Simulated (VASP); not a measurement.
# Si9O16 (a cell with a defect) in VASP: single point with PBE+D3(BJ)

Aim: the single point of Si9O16 (a cell with a defect) with PBE+D3(BJ).

Everything below comes from runs of VASP 6.6.1. Logs are shortened: lines on timing, memory, paths and dates and some standing lists are left out, and cuts for length are marked.

### Step 1. The cell of the first run

The cell holds a defect, 25 atoms: a = 5.804 Å, b = 5.804 Å, c = 5.283 Å, α = 90.00°, β = 90.00°, γ = 90.00°.

### Step 2. Single point, PBE+D3(BJ)

INCAR

```
  PREC = Accurate
  ENCUT = 520
  EDIFF = 1E-6
  ISMEAR = -1
  SIGMA = 0.02
  LREAL = Auto
  LASPH = True
  NELM = 80
  ALGO = Normal
  ISIF = 2
  LWAVE = False
  LCHARG = False
  GGA = PE
  IVDW = 12
  NBANDS = 84
```

KPOINTS

```
Automatic mesh
0
Gamma
  3 3 3
```

POSCAR

```
Si9O16
1.0
   -4.1043000000     -4.1043000000      0.0000000000
    4.1043000000     -4.1043000000      0.0000000000
    0.0000000000      0.0000000000      5.2834000000
Si O
9 16
Direct
    0.4763300685      0.4818140730     -0.0142862551
    0.1118405087      0.4837204883      0.2495707310
    0.4763178861      0.4818727919      0.5134534580
   -0.0290053115      0.5093413006      0.7496150206
    0.0177584485      0.0243883244     -0.0061460423
    0.5286728553     -0.0258126843      0.2495853049
    0.0177757474      0.0243176668      0.5054699625
    0.5092658919     -0.0055188461      0.7496108566
    0.8048599030      0.6635188705      0.2494556536
    0.1869105572      0.4811034768     -0.0446229701
    0.0211453841      0.2155819506      0.2496871333
    0.7639891090      0.4986910070     -0.0254828330
    0.0199741734      0.8591267695      0.2496825908
    0.1868436761      0.4813791633      0.5437988795
    0.0015320518      0.2040598884      0.7495752735
    0.7640109154      0.4990731672      0.5246004467
    0.0020597910      0.8098233560      0.7497441042
    0.7124633921      0.0245000365     -0.0123867207
    0.3858705504      0.6468239407      0.2495695953
    0.3174313525     -0.0046279512     -0.0011004278
    0.4876808469      0.2897888800      0.2496519287
    0.7124629048      0.0242685720      0.5116107052
    0.4834592988      0.6970007066      0.7496735057
    0.3174375655     -0.0047172478      0.5003403112
    0.4862404064      0.2894329118      0.7495118674
```

Potentials or basis: VASP PAW PBE potentials, release 64 (Si, O).

Run with:

```console
$ cat potpaw_PBE.64/Si/POTCAR potpaw_PBE.64/O/POTCAR > POTCAR
$ mpirun -np 1 vasp_std > vasp.out
```

OUTCAR:

```text
PREC = Accurate
   ENCUT = 520
   EDIFF = 1E-6
   ISMEAR = -1
   LREAL = Auto
   LASPH = True
   NELM = 80
   ISIF = 2
   GGA = PE
   IVDW = 12
 IVDW          = 12

 ion  position               nearest neighbor table
   1  0.476  0.482  0.986-  12 1.67  25 1.68  10 1.69  23 1.77  19 1.77  21 1.79   3 2.50   2 2.53
                             9 2.59   3 2.79   8 3.10   4 3.13
   2  0.112  0.484  0.250-  10 1.61  14 1.61  11 1.64  19 1.85   9 2.06  13 2.24  21 2.45  16 2.49
                            12 2.49   1 2.53   3 2.53   4 2.77   4 2.77   5 3.04   7 3.04
   3  0.476  0.482  0.513-  16 1.67  25 1.68  14 1.69  23 1.77  19 1.77  21 1.79   1 2.50   2 2.53
                             9 2.59   1 2.79   8 3.10   4 3.13
   4  0.971  0.509  0.750-  14 1.67  10 1.67  12 1.69  16 1.69  17 1.75  15 1.78   2 2.77   2 2.77
                             9 2.95   9 2.95   5 3.11   7 3.11   1 3.13   3 3.13
   5  0.018  0.024  0.994-  13 1.66  15 1.66  20 1.75  11 1.75  18 1.77  17 1.80   7 2.58   7 2.70
                             9 2.78   2 3.04   4 3.11   8 3.14
   6  0.529  0.974  0.250-  22 1.77  18 1.77  20 1.81  24 1.81  21 1.85  19 2.07   9 2.41   8 2.65
                             8 2.65
   7  0.018  0.024  0.505-  13 1.66  15 1.66  24 1.75  11 1.75  22 1.77  17 1.80   5 2.58   5 2.70
                             9 2.78   2 3.04   4 3.11   8 3.14
   8  0.509  0.994  0.750-  25 1.72  24 1.72  20 1.72  22 1.73  18 1.73  23 1.73   6 2.65   6 2.65
                             1 3.10   3 3.10   7 3.14   5 3.14
   9  0.805  0.664  0.249-  13 1.69  16 1.76  12 1.76   2 2.06   6 2.41  19 2.43   1 2.59   3 2.59
                             5 2.78   7 2.78   4 2.95   4 2.95
  10  0.187  0.481  0.955-   2 1.61   4 1.67   1 1.69
  11  0.021  0.216  0.250-   2 1.64   5 1.75   7 1.75
  12  0.764  0.499  0.975-   1 1.67   4 1.69   9 1.76   2 2.49
  13  0.020  0.859  0.250-   7 1.66   5 1.66   9 1.69   2 2.24
  14  0.187  0.481  0.544-   2 1.61   4 1.67   3 1.69
  15  0.002  0.204  0.750-   7 1.66   5 1.66   4 1.78
  16  0.764  0.499  0.525-   3 1.67   4 1.69   9 1.76   2 2.49
  17  0.002  0.810  0.750-   4 1.75   5 1.80   7 1.80
  18  0.712  0.025  0.988-   8 1.73   6 1.77   5 1.77
  19  0.386  0.647  0.250-   3 1.77   1 1.77   2 1.85   6 2.07   9 2.43
  20  0.317  0.995  0.999-   8 1.72   5 1.75   6 1.81
  21  0.488  0.290  0.250-   3 1.79   1 1.79   6 1.85   2 2.45
  22  0.712  0.024  0.512-   8 1.73   6 1.77   7 1.77
  23  0.483  0.697  0.750-   8 1.73   1 1.77   3 1.77
  24  0.317  0.995  0.500-   8 1.72   7 1.75   6 1.81
  25  0.486  0.289  0.750-   3 1.68   1 1.68   8 1.72

  LATTYP: Found a simple tetragonal cell.
 ALAT       =     5.8043567240
 C/A-ratio  =     0.9102472937

  Lattice vectors:

 A1 = (  -4.1043000000,  -4.1043000000,   0.0000000000)
 A2 = (   4.1043000000,  -4.1043000000,   0.0000000000)
 A3 = (   0.0000000000,   0.0000000000,   5.2834000000)

[... 171 lines left out ...]
   PSTRESS=    0.0 pullay stress
   NELECT =     132.0000    total number of electrons
   NUPDOWN=      -1.0000    fix difference up-down
   EMIN   =  10.00;   EMAX   =-10.00  energy-range for DOS
   EFERMI =   0.00;   METHOD = LEGACY
   ISMEAR =    -1;   SIGMA  =   0.02  broadening in eV -4-tet -1-fermi 0-gaus
   EFERMI_NEDOS =   21; number of points for ismear=-14 and -15
   IALGO  =     38    algorithm
   IMIX   =      4    mixing-type and parameters
     AMIX     =   0.40;   BMIX     =  1.00
     AMIX_MAG =   1.60;   BMIX_MAG =  1.00
  volume/ion in A,a.u.               =       7.12        48.05
  Fermi-wavevector in a.u.,A,eV,Ry     =   1.481809  2.800213 29.875103  2.195758
  Thomas-Fermi vector in A             =   2.595673
   LORBIT       =      0    0 simple, 1 ext, 2 COOP (PROOUT), +10 PAW based schemes
   GGA     = PE    functional components
   LHFCALC =     F    Hartree Fock is set to
   AEXX    =    0.0000 exact exchange contribution
   IVDW    =    12    specifies the selected vdW correction
   LEPSILON=     F    determine dielectric tensor
   LRPA    =     F    only Hartree local field effects (RPA)
 non-spin polarized calculation
  energy-cutoff  :      520.00
  volume of cell :      178.00
 maximum number of plane-waves:      4807
 NGX is ok and might be reduce to    48

 number of electron     131.9999979 magnetization

 Free energy of the ion-electron system (eV)
  ---------------------------------------------------
  ext. energy  EPLUGINS =         0.00000000
  ---------------------------------------------------
  free energy    TOTEN  =      -172.97774242 eV

  energy without entropy =     -172.97774242  energy(sigma->0) =     -172.97774242

 E-fermi :  13.4904     XC(G=0): -12.8291

 val. band max:       12.9476382056   @ k =   0.0000  -0.3333   0.3333
 cond. band min:      15.7138576757   @ k =   0.3333   0.0000   0.0000
 fundamental gap:      2.7662194701
 Fermi energy:        13.4904176582

 k-point     1 :       0.0000    0.0000    0.0000
  band No.  band energies     occupation
      1     -13.7863      2.00000
      2     -12.1433      2.00000
      3     -11.3721      2.00000
      4     -11.1503      2.00000
      5     -10.8466      2.00000
      6     -10.7311      2.00000
[... 1123 lines left out ...]
     77      19.8697      0.00000
     78      20.2058      0.00000
 [bands above 78 left out]

------------------------ aborting loop because EDIFF is reached ----------------------------------------

 Edisp (eV)   -6.99259

 E8    (eV) :    -2.4365

  FORCE on cell =-STRESS in cart. coord.  units (eV):
  Direction    XX          YY          ZZ          XY          YZ          ZX
  --------------------------------------------------------------------------------------
  -------------------------------------------------------------------------------------
  Total      53.46220    79.81275    75.74657    -4.64434    -0.02559     0.03485
  in kB     481.21118   718.39146   681.79198   -41.80356    -0.23031     0.31367
  external pressure =      627.13 kB  Pullay stress =        0.00 kB

 VOLUME and BASIS-vectors are now :
 -----------------------------------------------------------------------------
  energy-cutoff  :      520.00
  volume of cell :      178.00
      direct lattice vectors                 reciprocal lattice vectors
    -4.104300000 -4.104300000  0.000000000    -0.121823453 -0.121823453  0.000000000
     4.104300000 -4.104300000  0.000000000     0.121823453 -0.121823453  0.000000000
     0.000000000  0.000000000  5.283400000     0.000000000  0.000000000  0.189272060

 POSITION                                       TOTAL-FORCE (eV/Angst)
 -----------------------------------------------------------------------------------
      0.02251     -3.93251      5.20792        -0.005315      0.023067     -0.015933
      1.52631     -2.44436      1.31858         0.127474      0.028267      0.000061
      0.02280     -3.93270      2.71278        -0.004493      0.021162      0.016564
     -1.89476     -6.07574      3.96052        -0.023319      0.008708      0.000172
      0.02721     -0.17298      5.25093        -0.006670     -0.004113      0.004287
      1.82852     -6.16819      1.31866         0.028836      0.027310      0.000198
[... 17 lines left out ...]
      2.78208     -5.38780      2.64350         0.002748      0.003470     -0.015878
     -0.80776     -3.18360      3.95997        -0.036053      0.023281     -0.001198
 -----------------------------------------------------------------------------------
    total drift:                               -0.002074     -0.015477     -0.001704

  FREE ENERGIE OF THE ION-ELECTRON SYSTEM (eV)
  ---------------------------------------------------
  free  energy   TOTEN  =      -179.9703330976 eV

  energy  without entropy=     -179.9703330976  energy(sigma->0) =     -179.97033310
```

OSZICAR:

```text
N       E                     dE             d eps       ncg     rms          rms(c)
DAV:   1     0.742748131771E+03    0.74275E+03   -0.75365E+04  2352   0.155E+03
DAV:   2    -0.151056948734E+03   -0.89381E+03   -0.86869E+03  2768   0.348E+02
DAV:   3    -0.193440497566E+03   -0.42384E+02   -0.42151E+02  2816   0.770E+01
DAV:   4    -0.193888270634E+03   -0.44777E+00   -0.44649E+00  2824   0.867E+00
DAV:   5    -0.193894336957E+03   -0.60663E-02   -0.60593E-02  2784   0.925E-01    0.401E+01
DAV:   6    -0.173336488764E+03    0.20558E+02   -0.72475E+01  2644   0.312E+01    0.197E+01
DAV:   7    -0.172996054305E+03    0.34043E+00   -0.37049E+00  2808   0.714E+00    0.671E+00
DAV:   8    -0.172961913858E+03    0.34140E-01   -0.26651E-01  2688   0.221E+00    0.265E+00
DAV:   9    -0.172976921839E+03   -0.15008E-01   -0.72704E-02  2784   0.116E+00    0.629E-01
DAV:  10    -0.172977426961E+03   -0.50512E-03   -0.72758E-03  2728   0.442E-01    0.311E-01
DAV:  11    -0.172977739916E+03   -0.31295E-03   -0.14483E-03  2800   0.168E-01    0.128E-01
DAV:  12    -0.172977729184E+03    0.10732E-04   -0.44885E-04  2760   0.125E-01    0.478E-02
DAV:  13    -0.172977743788E+03   -0.14604E-04   -0.78077E-05  2760   0.378E-02    0.169E-02
DAV:  14    -0.172977742292E+03    0.14962E-05   -0.19796E-05  2680   0.222E-02    0.552E-03
DAV:  15    -0.172977742417E+03   -0.12545E-06   -0.31036E-06  2176   0.824E-03
   1 F= -.17997033E+03 E0= -.17997033E+03  d E =-.416273E-12
```

stdout:

```text
POSCAR found type information on POSCAR SiO
 POSCAR found :  2 types and      25 ions
 scaLAPACK will be used
 LDA part: xc-table for (Slater+PW92), standard interpolation
 POSCAR, INCAR and KPOINTS ok, starting setup
 FFT: planning ... GRIDC
 FFT: planning ... GRID_SOFT
 FFT: planning ... GRID
 WAVECAR not read
 entering main loop
```

It took 7.3 min on 1 thread of AMD EPYC 7R43 (Zen 3), shared host; peak memory 0.3 GiB.

Results:

```
Free energy                : -179.9703 eV
Pressure                   : 62.7 GPa
Largest force              : 0.131 eV/Å
Band gap on the k mesh     : 2.77 eV
Dispersion energy per atom : -0.280 eV
```

Forces on the atoms (eV/Å):
```
Si  -0.005  0.023 -0.016
Si   0.127  0.028  0.000
Si  -0.004  0.021  0.017
Si  -0.023  0.009  0.000
Si  -0.007 -0.004  0.004
Si   0.029  0.027  0.000
Si  -0.006 -0.003 -0.003
Si   0.007 -0.007  0.000
Si  -0.041 -0.008  0.000
O   -0.018 -0.026 -0.028
O   -0.039  0.018 -0.002
O    0.014 -0.010 -0.015
O    0.020  0.007  0.000
O   -0.020 -0.026  0.030
O    0.035 -0.016  0.002
O    0.012 -0.006  0.014
O   -0.001  0.011  0.000
O   -0.031 -0.006  0.004
O    0.002 -0.016  0.000
O    0.002  0.003  0.017
O    0.001  0.000 -0.001
O   -0.028 -0.008 -0.005
O    0.009 -0.037  0.000
O    0.003  0.003 -0.016
O   -0.036  0.023 -0.001
```

Levels at points of the mesh, in eV from the valence-band top:
| k point | band 63 | band 64 | band 65 | band 66 | band 67 | band 68 | band 69 | band 70 |
| --- | --- | --- | --- | --- | --- | --- | --- | --- |
| (0.00, 0.00, 0.00) | -3.85 | -3.23 | -1.11 | -0.72 | 3.18 | 3.29 | 3.73 | 3.99 |
